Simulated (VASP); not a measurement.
# MgS (R-3m) in VASP: further runs, part 2 of 2

VASP 6.6.1. Earlier steps stand in the parts before.

**4. Single point, PBEsol (strained cell)**

Contents of INCAR:

```
SYSTEM = MgS
PREC = Accurate
ENCUT = 600
EDIFF = 1E-6
ISMEAR = 0
SIGMA = 0.02
LREAL = .FALSE.
LASPH = .TRUE.
NELM = 120
ALGO = Normal
ISIF = 2
LWAVE = .FALSE.
LCHARG = .FALSE.
GGA = PS
NBANDS = 11
GGA_COMPAT = .FALSE.
```

Contents of KPOINTS:

```
regular mesh
0
G
  6 6 6
  0 0 0
```

Contents of POSCAR:

```
MgS
1.0
   -0.0276395738      2.5894825665      2.5894825665
    2.5894825665     -0.0276395738      2.5894825665
    2.5894825665      2.5894825665     -0.0276395738
Mg S
1 1
Direct
    0.0000000000      0.0000000000      0.0000000000
    0.5000000000      0.5000000000      0.5000000000
```

Potentials or basis: VASP PAW PBE potentials, release 64 (Mg, S).

Run with:

```sh
> cat potpaw_PBE.64/Mg/POTCAR potpaw_PBE.64/S/POTCAR > POTCAR
> mpirun -np 1 vasp_std > vasp.out
```

OUTCAR:

```text
SYSTEM = MgS
   PREC = Accurate
   ENCUT = 600
   EDIFF = 1E-6
   ISMEAR = 0
   LREAL = .FALSE.
   LASPH = .TRUE.
   NELM = 120
   ISIF = 2
   GGA = PS

 ion  position               nearest neighbor table
   1  0.000  0.000  0.000-   2 2.60   2 2.60   2 2.60   2 2.60   2 2.60   2 2.60
   2  0.500  0.500  0.500-   1 2.60   1 2.60   1 2.60   1 2.60   1 2.60   1 2.60

  LATTYP: Found a trigonal (rhomboedric) cell.
 ALAT       =     3.6621856685
 COS(alpha) =     0.4892983447

  Lattice vectors:

 A1 = (  -0.0276395738,   2.5894825665,   2.5894825665)
 A2 = (   2.5894825665,  -0.0276395738,   2.5894825665)
 A3 = (   2.5894825665,   2.5894825665,  -0.0276395738)

Analysis of symmetry for initial positions (statically):
=====================================================================
 Subroutine PRICEL returns:
 Original cell was already a primitive cell.

 Routine SETGRP: Setting up the symmetry group for a
 trigonal (rhombohedral) supercell.

 Subroutine GETGRP returns: Found 12 space group operations
 (whereof 12 operations were pure point group operations)
 out of a pool of 12 trial point group operations.

The static configuration has the point symmetry D_3d.

Analysis of symmetry for dynamics (positions and initial velocities):
=====================================================================
 Subroutine PRICEL returns:
 Original cell was already a primitive cell.

 Routine SETGRP: Setting up the symmetry group for a
 trigonal (rhombohedral) supercell.

 Subroutine GETGRP returns: Found 12 space group operations
 (whereof 12 operations were pure point group operations)
 out of a pool of 12 trial point group operations.

The dynamic configuration has the point symmetry D_3d.

 Subroutine INISYM returns: Found 12 space group operations
 (whereof 12 operations are pure point group operations),
 and found     1 'primitive' translations

----------------------------------------------------------------------------------------

                                     Primitive cell

  volume of cell :      35.2831

  direct lattice vectors                    reciprocal lattice vectors
    -0.027639574  2.589482567  2.589482567    -0.190024466  0.192074629  0.192074629
     2.589482567 -0.027639574  2.589482567     0.192074629 -0.190024466  0.192074629
     2.589482567  2.589482567 -0.027639574     0.192074629  0.192074629 -0.190024466

  length of vectors
     3.662185668  3.662185668  3.662185668     0.331503580  0.331503580  0.331503580

  position of ions in fractional coordinates (direct lattice)
     0.000000000  0.000000000  0.000000000
     0.500000000  0.500000000  0.500000000

  ion indices of the primitive-cell ions
   primitive index   ion index
                 1           1
                 2           2

----------------------------------------------------------------------------------------

 KPOINTS: regular mesh

Automatic generation of k-mesh.
 Grid dimensions read from file:
 generate k-points for:    6    6    6

 Generating k-lattice:

  Cartesian coordinates                     Fractional coordinates (reciprocal lattice)
    -0.031670744  0.032012438  0.032012438     0.166666667  0.000000000 -0.000000000
     0.032012438 -0.031670744  0.032012438     0.000000000  0.166666667 -0.000000000
[... 40 lines left out ...]
   k-points           NKPTS =     32   k-points in BZ     NKDIM =     32   number of bands    NBANDS=     11
   number of dos      NEDOS =    301   number of ions     NIONS =      2
   total plane-waves  NPLWV =  27000
   dimension x,y,z NGX =    30 NGY =   30 NGZ =   30
   dimension x,y,z NGXF=    60 NGYF=   60 NGZF=   60
   ions per type =               1   1
   NGX,Y,Z   is equivalent  to a cutoff of  13.62, 13.62, 13.62 a.u.
   NGXF,Y,Z  is equivalent  to a cutoff of  27.24, 27.24, 27.24 a.u.
 SYSTEM =  MgS
   PREC   = accura    normal or accurate (medium, high low for compatibility)
   ISTART =      0    job   : 0-new  1-cont  2-samecut
   ICHARG =      2    charge: 1-file 2-atom 10-const
   ISPIN  =      1    spin polarized calculation?
   LNONCOLLINEAR =      F non collinear calculations
   LSORBIT =      F    spin-orbit coupling
   LASPH  =      T    aspherical Exc in radial PAW
   ENCUT  =  600.0 eV  44.10 Ry    6.64 a.u.   7.31  7.31  7.31*2*pi/ulx,y,z
   NELM   =    120;   NELMIN=  2; NELMDL= -5     # of ELM steps
   EDIFF  = 0.1E-05   stopping-criterion for ELM
   LREAL  =      F    real-space projection
   EDIFFG = 0.1E-04   stopping-criterion for IOM
   NSW    =      0    number of steps for IOM
   IBRION =     -1    ionic relax: 0-MD 1-quasi-New 2-CG
   NFREE  =      0    steps in history (QN), initial steepest desc. (CG)
   ISIF   =      2    stress and relaxation
   ISYM   =      2    0-nonsym 1-usesym 2-fastsym
   POTIM  = 0.5000    time-step for ionic-motion
   TEBEG  =    0.0;   TEEND  =   0.0 temperature during run
   PSTRESS=    0.0 pullay stress
   NELECT =       8.0000    total number of electrons
   NUPDOWN=      -1.0000    fix difference up-down
   EMIN   =  10.00;   EMAX   =-10.00  energy-range for DOS
   EFERMI =   0.00;   METHOD = LEGACY
   ISMEAR =     0;   SIGMA  =   0.02  broadening in eV -4-tet -1-fermi 0-gaus
   EFERMI_NEDOS =   21; number of points for ismear=-14 and -15
   IALGO  =     38    algorithm
   IMIX   =      4    mixing-type and parameters
     AMIX     =   0.40;   BMIX     =  1.00
     AMIX_MAG =   1.60;   BMIX_MAG =  1.00
  volume/ion in A,a.u.               =      17.64       119.05
  Fermi-wavevector in a.u.,A,eV,Ry     =   0.998273  1.886462 13.558862  0.996548
  Thomas-Fermi vector in A             =   2.130485
   LORBIT       =      0    0 simple, 1 ext, 2 COOP (PROOUT), +10 PAW based schemes
   GGA     = PS    functional components
   LHFCALC =     F    Hartree Fock is set to
   AEXX    =    0.0000 exact exchange contribution
   IVDW    =     0    specifies the selected vdW correction
   LEPSILON=     F    determine dielectric tensor
   LRPA    =     F    only Hartree local field effects (RPA)
 non-spin polarized calculation
 Gauss-broadening in eV      SIGMA  =   0.02
  energy-cutoff  :      600.00
  volume of cell :       35.28
 maximum number of plane-waves:      1217
 NGX is ok and might be reduce to    30

 number of electron       7.9999999 magnetization

 Free energy of the ion-electron system (eV)
  ---------------------------------------------------
  ext. energy  EPLUGINS =         0.00000000
  ---------------------------------------------------
  free energy    TOTEN  =        -9.06841231 eV

  energy without entropy =       -9.06841231  energy(sigma->0) =       -9.06841231

 E-fermi :   3.8735     XC(G=0):  -9.8286

 val. band max:        3.7574500892   @ k =   0.0000   0.0000   0.0000
 cond. band min:       6.3555203460   @ k =   0.5000   0.5000   0.0000
 fundamental gap:      2.5980702568
 Fermi energy:         3.8734685241

 k-point     1 :       0.0000    0.0000    0.0000
  band No.  band energies     occupation
      1      -9.0106      2.00000
      2       3.6150      2.00000
      3       3.6150      2.00000
      4       3.7575      2.00000
      5       7.2340      0.00000
      6      11.4254      0.00000
      7      11.4254      0.00000
      8      11.7042      0.00000
      9      13.9715      0.00000
     10      13.9715      0.00000
     11      15.9404      0.00000
[... 309 lines left out ...]
 k-point    24 :      -0.3333    0.5000    0.1667
  band No.  band energies     occupation
      1      -7.2773      2.00000
      2      -0.1435      2.00000
      3       1.0373      2.00000
      4       1.4242      2.00000
      5       8.0044      0.00000
      6       9.7636      0.00000
      7      12.7143      0.00000
      8      13.3670      0.00000
      9      17.3209      0.00000
     10      18.5888      0.00000
     11      19.0141      0.00000

 [... further k-points ...]

------------------------ aborting loop because EDIFF is reached ----------------------------------------

  FORCE on cell =-STRESS in cart. coord.  units (eV):
  Direction    XX          YY          ZZ          XY          YZ          ZX
  --------------------------------------------------------------------------------------
  -------------------------------------------------------------------------------------
  Total       -0.2727726     -0.2727726     -0.2727726      0.1231248      0.1231248      0.1231248
  in kB      -12.3863803    -12.3863803    -12.3863803      5.5909947      5.5909947      5.5909947
  external PRESSURE =     -12.3863803 kB  Pullay stress =       0.0000000 kB

 VOLUME and BASIS-vectors are now :
 -----------------------------------------------------------------------------
  energy-cutoff  :      600.00
  volume of cell :       35.28
      direct lattice vectors                 reciprocal lattice vectors
    -0.027639574  2.589482567  2.589482567    -0.190024466  0.192074629  0.192074629
     2.589482567 -0.027639574  2.589482567     0.192074629 -0.190024466  0.192074629
     2.589482567  2.589482567 -0.027639574     0.192074629  0.192074629 -0.190024466

 POSITION                                       TOTAL-FORCE (eV/Angst)
 -----------------------------------------------------------------------------------
      0.00000      0.00000      0.00000        -0.000000      0.000000     -0.000000
      2.57566      2.57566      2.57566         0.000000     -0.000000      0.000000
 -----------------------------------------------------------------------------------
    total drift:                               -0.000000     -0.000000      0.000000

  FREE ENERGIE OF THE ION-ELECTRON SYSTEM (eV)
  ---------------------------------------------------
  free  energy   TOTEN  =        -9.0684123068 eV

  energy  without entropy=       -9.0684123068  energy(sigma->0) =       -9.06841231
```

OSZICAR:

```text
N       E                     dE             d eps       ncg     rms          rms(c)
DAV:   1     0.235522596076E+02    0.23552E+02   -0.37937E+03   728   0.666E+02
DAV:   2    -0.789241975562E+01   -0.31445E+02   -0.29635E+02   882   0.104E+02
DAV:   3    -0.943167419484E+01   -0.15393E+01   -0.15368E+01   868   0.246E+01
DAV:   4    -0.944161729596E+01   -0.99431E-02   -0.99419E-02   812   0.234E+00
DAV:   5    -0.944170046602E+01   -0.83170E-04   -0.83169E-04   888   0.214E-01    0.409E+00
DAV:   6    -0.911269215042E+01    0.32901E+00   -0.69145E-01   773   0.324E+00    0.308E+00
DAV:   7    -0.907135909675E+01    0.41333E-01   -0.18370E-01   827   0.181E+00    0.192E+00
DAV:   8    -0.906865337708E+01    0.27057E-02   -0.10616E-02   788   0.596E-01    0.754E-01
DAV:   9    -0.906842257450E+01    0.23080E-03   -0.52811E-04   826   0.128E-01    0.324E-01
DAV:  10    -0.906841192787E+01    0.10647E-04   -0.15993E-04   818   0.562E-02    0.572E-03
DAV:  11    -0.906841230676E+01   -0.37889E-06   -0.19821E-06   809   0.856E-03
   1 F= -.90684123E+01 E0= -.90684123E+01  d E =-.126967E-18
```

stdout:

```text
POSCAR found type information on POSCAR MgS
 POSCAR found :  2 types and       2 ions
 scaLAPACK will be used
 -----------------------------------------------------------------------------
|                                                                             |
|                                                                             |
|     You enforced a specific xc type in the INCAR file but a different       |
|     I HOPE YOU KNOW WHAT YOU ARE DOING!                                     |
|                                                                             |
 -----------------------------------------------------------------------------

 LDA part: xc-table for (Slater+PW92), standard interpolation
 POSCAR, INCAR and KPOINTS ok, starting setup
 FFT: planning ... GRIDC
 FFT: planning ... GRID_SOFT
 FFT: planning ... GRID
 WAVECAR not read
 entering main loop
```

Run time: 12 s. Hardware: 1 thread of Intel Xeon (Emerald Rapids), shared host; peak memory 0.17 GiB.

What came out:

```yaml
Free_energy: -9.0684 eV
Pressure: -1.2 GPa
Band_gap_on_the_k_mesh: 2.60 eV (least direct gap 3.48 eV)
```

Levels at points of the mesh, in eV from the valence-band top:
```
           k point  band 1  band 2  band 3  band 4  band 5  band 6  band 7  band 8
(0.00, 0.00, 0.00)  -12.77   -0.14   -0.14    0.00    3.48    7.67    7.67    7.95
(0.50, 0.00, 0.00)  -11.46   -5.00   -0.71   -0.63    4.34    6.70    6.84    9.96
(0.50, 0.50, 0.00)  -11.07   -4.35   -1.87   -1.73    2.60    4.16   11.74   12.71
(0.50, 0.50, 0.50)  -11.40   -4.93   -0.76   -0.76    4.19    6.60    6.60    9.91
```

Caveat: the cell differs from its parent crystal (strained cell); the PAW data sets were made with another functional, which shifts forces and pressure a little. A k mesh can miss the band edges.

**5. Single point, PBEsol (strained cell)**

Contents of INCAR:

```
ALGO = Normal
EDIFF = 1E-6
ENCUT = 600
GGA = PS
GGA_COMPAT = False
ISIF = 2
ISMEAR = 0
LASPH = True
LCHARG = True
LELF = True
LREAL = False
LVHAR = True
LWAVE = False
NBANDS = 11
NELM = 120
PREC = Accurate
SIGMA = 0.02
```

Contents of KPOINTS:

```
k-points
0
Gamma
  6 6 6
```

Contents of POSCAR:

```
MgS
1.0
   -0.0269348802      2.5901872601      2.5901872601
    2.5901872601     -0.0269348802      2.5901872601
    2.5901872601      2.5901872601     -0.0269348802
Mg S
1 1
Direct
    0.0000000000      0.0000000000      0.0000000000
    0.5000000000      0.5000000000      0.5000000000
```

Run with:

```sh
> cat potpaw_PBE.64/Mg/POTCAR potpaw_PBE.64/S/POTCAR > POTCAR
> mpirun -np 1 vasp_std > vasp.out
```

Run time: 14 s. Hardware: 1 thread of Intel Xeon 8481C, shared host; peak memory 0.17 GiB.

Results (log left out):

| Quantity | Value |
| --- | --- |
| Free energy | -9.0684 eV |
| Pressure | -1.3 GPa |
| Band gap on the k mesh | 2.60 eV (least direct gap 3.48 eV) |

Stress tensor (GPa, compression positive):
```
-1.27  0.54  0.54
 0.54 -1.27  0.54
 0.54  0.54 -1.27
```

Levels at points of the mesh, in eV from the valence-band top:
```tsv
k point	band 1	band 2	band 3	band 4	band 5	band 6	band 7	band 8
(0.00, 0.00, 0.00)	-12.76	-0.14	-0.14	0.00	3.48	7.67	7.67	7.94
(0.50, 0.00, 0.00)	-11.46	-4.99	-0.70	-0.63	4.34	6.70	6.84	9.96
(0.50, 0.50, 0.00)	-11.07	-4.34	-1.86	-1.73	2.60	4.16	11.74	12.71
(0.50, 0.50, 0.50)	-11.40	-4.93	-0.76	-0.76	4.20	6.61	6.61	9.91
```

Caveat: the cell differs from its parent crystal (strained cell); the PAW data sets were made with another functional, which shifts forces and pressure a little.

**6. Summary**

| task | cell | cutoff (eV) | smearing | gap on the mesh (eV) | pressure (GPa) |
| --- | --- | --- | --- | --- | --- |
| relaxation of the atoms | atoms relaxed from a = 3.663 Å, angles 60.7°, 2 atoms | 520 | gaussian 0.02 eV | 2.60 | -1.3 |
| single point | a = 3.663 Å, angles 60.7°, 2 atoms | 600 | gaussian 0.01 eV | 2.60 | -1.3 |
| single point | a = 3.662 Å, angles 60.7°, 2 atoms | 600 | gaussian 0.02 eV | 2.60 | -1.2 |
| single point | a = 3.663 Å, angles 60.7°, 2 atoms | 600 | gaussian 0.02 eV | 2.60 | -1.3 |

Alike in all rows: level PBEsol; potentials or basis VASP PAW PBE potentials, release 64 (Mg, S); no spin polarisation; k mesh 6 × 6 × 6.

Caveats: the PAW data sets were made with another functional, which shifts forces and pressure a little.

Total energies depend on the potentials used, so only differences within one code and one set of settings carry meaning.
